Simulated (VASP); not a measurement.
# Al (I4/mmm) in VASP: further runs, part 3 of 3

VASP 6.6.1. The steps go on from the part before.

## (4) Single point, r2SCAN (strain +0.040 along x and y, -0.040 along z)

POSCAR reads:

```
Al
1.0
    0.0000000000      2.1049392000      1.9430208000
    2.1049392000      0.0000000000      1.9430208000
    2.1049392000      2.1049392000      0.0000000000
Al
1
Direct
    0.0000000000      0.0000000000      0.0000000000
```

INCAR.step1 reads:

```
PREC = Accurate
ENCUT = 520
ISMEAR = 0
SIGMA = 0.15
LREAL = F
LASPH = T
NELM = 100
NBANDS = 8
GGA = PE
ALGO = Normal
EDIFF = 1E-4
LWAVE = T
LCHARG = F
```

INCAR.step2 reads:

```
PREC = Accurate
ENCUT = 520
EDIFF = 1E-6
ISMEAR = 0
SIGMA = 0.15
LREAL = F
LASPH = T
NELM = 100
ALGO = Normal
ISIF = 2
LWAVE = F
LCHARG = F
METAGGA = R2SCAN
LMIXTAU = T
NBANDS = 8
ISTART = 1
```

KPOINTS reads:

```
regular mesh
0
Gamma
  20 20 20
```

Potentials or basis: VASP PAW PBE potentials, release 64 (Al).

Started as:

```sh
$ cat potpaw_PBE.64/Al/POTCAR > POTCAR
$ cp INCAR.step1 INCAR
$ mpirun -np 1 vasp_std > vasp.out
$ cp INCAR.step2 INCAR
$ mpirun -np 1 vasp_std > vasp.out
```

OUTCAR:

```text
PREC = Accurate
   ENCUT = 520
   EDIFF = 1E-6
   ISMEAR = 0
   LREAL = F
   LASPH = T
   NELM = 100
   ISIF = 2
   METAGGA = R2SCAN
   ISTART = 1

 ion  position               nearest neighbor table
   1  0.000  0.000  0.000-

  LATTYP: Found a body centered tetragonal cell.
 ALAT       =     2.9768335646
 C/A-ratio  =     1.3054279037

  Lattice vectors:

 A1 = (   0.0000000000,  -2.1049392000,  -1.9430208000)
 A2 = (   0.0000000000,   2.1049392000,  -1.9430208000)
[... 435 lines left out ...]
 k-point    24 :      -0.3500    0.0500    0.0000
  band No.  band energies     occupation
      1      -0.2210      2.00000
      2       7.1749      1.99988
      3      18.3981      0.00000
      4      18.7381      0.00000
      5      19.3082      0.00000
      6      20.8192      0.00000
      7      22.7984      0.00000
      8      27.7496      0.00000

 [... further k-points ...]
[... 5 lines left out ...]
  --------------------------------------------------------------------------------------
  -------------------------------------------------------------------------------------
  Total       -0.7659112     -0.7659112     -0.3731226      0.0000000     -0.0000000     -0.0000000
  in kB      -71.2692935    -71.2692935    -34.7196727      0.0000000     -0.0000000     -0.0000000
  external PRESSURE =     -59.0860866 kB  Pullay stress =       0.0000000 kB

 VOLUME and BASIS-vectors are now :
 -----------------------------------------------------------------------------
  energy-cutoff  :      520.00
  volume of cell :       17.22
      direct lattice vectors                 reciprocal lattice vectors
     0.000000000  2.104939200  1.943020800    -0.237536552  0.237536552  0.257331265
     2.104939200  0.000000000  1.943020800     0.237536552 -0.237536552  0.257331265
     2.104939200  2.104939200  0.000000000     0.237536552  0.237536552 -0.257331265

 POSITION                                       TOTAL-FORCE (eV/Angst)
 -----------------------------------------------------------------------------------
      0.00000      0.00000      0.00000        -0.000000      0.000000      0.000000
 -----------------------------------------------------------------------------------
    total drift:                                0.000000     -0.000000      0.000000

  FREE ENERGIE OF THE ION-ELECTRON SYSTEM (eV)
  ---------------------------------------------------
  free  energy   TOTEN  =        -6.7005741395 eV

  energy  without entropy=       -6.6963312779  energy(sigma->0) =       -6.69845271
```

OSZICAR.step1:

```text
N       E                     dE             d eps       ncg     rms          rms(c)
DAV:   1    -0.232517229687E+01   -0.23252E+01   -0.86187E+02 10304   0.205E+02
DAV:   2    -0.374688862058E+01   -0.14217E+01   -0.13681E+01 14360   0.185E+01
DAV:   3    -0.375410108367E+01   -0.72125E-02   -0.72086E-02 13008   0.148E+00
DAV:   4    -0.375411907232E+01   -0.17989E-04   -0.17988E-04 16040   0.675E-02
DAV:   5    -0.375411912129E+01   -0.48970E-07   -0.48779E-07 13232   0.197E-03    0.123E+00
DAV:   6    -0.374155853403E+01    0.12561E-01   -0.18965E-03 13352   0.204E-01    0.714E-01
DAV:   7    -0.373245417152E+01    0.91044E-02   -0.56238E-03 12808   0.331E-01    0.140E-01
DAV:   8    -0.373244829785E+01    0.58737E-05   -0.15351E-05 14032   0.282E-02
   1 F= -.37324483E+01 E0= -.37300575E+01  d E =-.478156E-02
```

Wall time 3.7 min (1 thread of AMD EPYC 9R45 (Zen 5), shared host); peak memory 0.17 GiB.

What came out:

- Free energy: -6.7006 eV
- Pressure: -5.9 GPa
- Band gap on the k mesh: zero (an odd number of electrons rules out a gap without spin polarisation)

Caveat: the cell differs from its parent crystal (strain +0.040 along x and y, -0.040 along z); the cell stands under tension; the PAW data sets were made with another functional, which shifts forces and pressure a little.

## (5) Single point, r2SCAN (strain +0.080 along x and y, -0.080 along z)

POSCAR reads:

```
Al
1.0
    0.0000000000      2.1858984000      1.8620616000
    2.1858984000      0.0000000000      1.8620616000
    2.1858984000      2.1858984000      0.0000000000
Al
1
Direct
    0.0000000000      0.0000000000      0.0000000000
```

INCAR.step1 reads:

```
PREC     = Accurate       # precision mode
ENCUT    = 520            # plane-wave cutoff, eV
ISMEAR   = 0              # smearing method
SIGMA    = 0.15           # smearing width, eV
LREAL    = F              # projectors in reciprocal space
LASPH    = T              # aspherical terms in the spheres
NELM     = 100            # most SCF steps
NBANDS   = 8              # bands
GGA      = PE             # functional
ALGO     = Normal         # electronic algorithm
EDIFF    = 1E-4           # SCF threshold, eV
LWAVE    = T              # write WAVECAR
LCHARG   = F              # write CHGCAR
```

INCAR.step2 reads:

```
PREC     = Accurate       # precision mode
ENCUT    = 520            # plane-wave cutoff, eV
EDIFF    = 1E-7           # SCF threshold, eV
ISMEAR   = 0              # smearing method
SIGMA    = 0.15           # smearing width, eV
LREAL    = F              # projectors in reciprocal space
LASPH    = T              # aspherical terms in the spheres
NELM     = 100            # most SCF steps
ALGO     = Normal         # electronic algorithm
ISIF     = 2              # what is computed and relaxed
LWAVE    = F              # write WAVECAR
LCHARG   = F              # write CHGCAR
METAGGA  = R2SCAN         # meta-GGA
LMIXTAU  = T            
NBANDS   = 8              # bands
ISTART   = 1
```

KPOINTS is that of step 4.

Started as:

```sh
$ cat potpaw_PBE.64/Al/POTCAR > POTCAR
$ cp INCAR.step1 INCAR
$ mpirun -np 1 vasp_std > vasp.out
$ cp INCAR.step2 INCAR
$ mpirun -np 1 vasp_std > vasp.out
```

It took 4.1 min on 1 thread of AMD EPYC 9R45 (Zen 5), shared host; peak memory 0.17 GiB.

The run converged. Its results:

| Item | Value |
| --- | --- |
| Free energy | -6.6441 eV |
| Pressure | -7.1 GPa |
| Band gap on the k mesh | zero (an odd number of electrons rules out a gap without spin polarisation) |

Stress tensor (GPa, compression positive):
```
-9.60  0.00  0.00
 0.00 -9.60  0.00
 0.00  0.00 -2.14
```

Levels at points of the mesh, in eV from the Fermi level:
| k point | band 1 | band 2 | band 3 | band 4 | band 5 | band 6 |
| --- | --- | --- | --- | --- | --- | --- |
| (0.00, 0.00, 0.00) | -11.29 | 12.76 | 12.76 | 14.09 | 14.37 | 14.59 |
| (0.50, 0.00, 0.00) | -4.61 | -4.30 | 9.77 | 10.09 | 11.66 | 12.34 |
| (0.50, 0.50, 0.00) | -1.09 | 0.72 | 3.81 | 3.81 | 4.30 | 7.21 |
| (0.50, 0.00, 0.50) | -3.68 | -2.69 | 6.44 | 6.46 | 7.46 | 10.28 |

Caveat: the cell differs from its parent crystal (strain +0.080 along x and y, -0.080 along z); the stress differs along the axes, from -10 to -2 GPa; the PAW data sets were made with another functional, which shifts forces and pressure a little.

## (6) Single point, r2SCAN (strain +0.080 along x and y, -0.040 along z)

POSCAR reads:

```
Al
1.0
    0.0000000000      2.1858984000      1.9430208000
    2.1858984000      0.0000000000      1.9430208000
    2.1858984000      2.1858984000      0.0000000000
Al
1
Direct
    0.0000000000      0.0000000000      0.0000000000
```

INCAR.step1 reads:

```
SYSTEM = Al
ALGO = Normal
EDIFF = 1E-4
ENCUT = 520
GGA = PE
ISMEAR = 0
LASPH = .TRUE.
LCHARG = .FALSE.
LREAL = .FALSE.
LWAVE = .TRUE.
NBANDS = 8
NELM = 80
PREC = Accurate
SIGMA = 0.15
```

INCAR.step2 reads:

```
SYSTEM = Al
ALGO = Normal
EDIFF = 1E-6
ENCUT = 520
ISIF = 2
ISMEAR = 0
ISTART = 1
LASPH = .TRUE.
LCHARG = .FALSE.
LMIXTAU = .TRUE.
LREAL = .FALSE.
LWAVE = .FALSE.
METAGGA = R2SCAN
NBANDS = 8
NELM = 80
PREC = Accurate
SIGMA = 0.15
```

KPOINTS reads:

```
k-points
0
G
  20 20 20
  0 0 0
```

Potentials or basis: VASP PAW PBE potentials, release 64 (Al).

Started as:

```sh
$ cat potpaw_PBE.64/Al/POTCAR > POTCAR
$ cp INCAR.step1 INCAR
$ mpirun -np 1 vasp_std > vasp.out
$ cp INCAR.step2 INCAR
$ mpirun -np 1 vasp_std > vasp.out
```

Run time: 3.2 min. Hardware: 1 thread of AMD EPYC 9R45 (Zen 5), shared host; peak memory 0.17 GiB.

The run converged. Its results:

* Free energy: -6.6236 eV
* Pressure: -9.5 GPa
* Band gap on the k mesh: zero (an odd number of electrons rules out a gap without spin polarisation)

Stress tensor (GPa, compression positive):
```
-10.97   0.00   0.00
  0.00 -10.97   0.00
  0.00   0.00  -6.56
```

Levels at points of the mesh, in eV from the Fermi level:
| k point | band 1 | band 2 | band 3 | band 4 | band 5 |
| --- | --- | --- | --- | --- | --- |
| (0.00, 0.00, 0.00) | -11.00 | 12.50 | 12.50 | 13.51 | 13.69 |
| (0.50, 0.00, 0.00) | -4.46 | -4.31 | 9.80 | 10.35 | 11.51 |
| (0.50, 0.50, 0.00) | -1.59 | 0.08 | 4.13 | 4.13 | 4.61 |
| (0.50, 0.00, 0.50) | -3.38 | -2.39 | 5.93 | 6.10 | 6.72 |

Caveat: the cell differs from its parent crystal (strain +0.080 along x and y, -0.040 along z); the cell stands under tension; the PAW data sets were made with another functional, which shifts forces and pressure a little.

## (7) Summary

| cell | gap on the mesh (eV) | pressure (GPa) |
| --- | --- | --- |
| a = 2.925, b = 2.925, c = 2.748 Å, angles 62.0, 62.0, 56.0°, 1 atom | none | -2.1 |
| a = 2.810, b = 2.810, c = 2.977 Å, angles 58.0, 58.0, 64.0°, 1 atom | none | -2.5 |
| a = 2.865, b = 2.865, c = 2.977 Å, angles 58.7, 58.7, 62.6°, 1 atom | none | -5.9 |
| a = 2.871, b = 2.871, c = 3.091 Å, angles 57.4, 57.4, 65.1°, 1 atom | none | -7.1 |
| a = 2.925, b = 2.925, c = 3.091 Å, angles 58.1, 58.1, 63.8°, 1 atom | none | -9.5 |

Alike in all rows: task single point; level r2SCAN; potentials or basis VASP PAW PBE potentials, release 64 (Al); no spin polarisation; k mesh 20 × 20 × 20; cutoff (eV) 520; smearing gaussian 0.15 eV.

Caveats: the PAW data sets were made with another functional, which shifts forces and pressure a little; the cell stands under tension (at least some runs); the stress differs along the axes, from -8 to 1 GPa (at least some runs); the stress differs along the axes, from -5 to 2 GPa (at least some runs); the stress differs along the axes, from -10 to -2 GPa (at least some runs).

Total energies depend on the potentials used, so only differences within one code and one set of settings carry meaning.
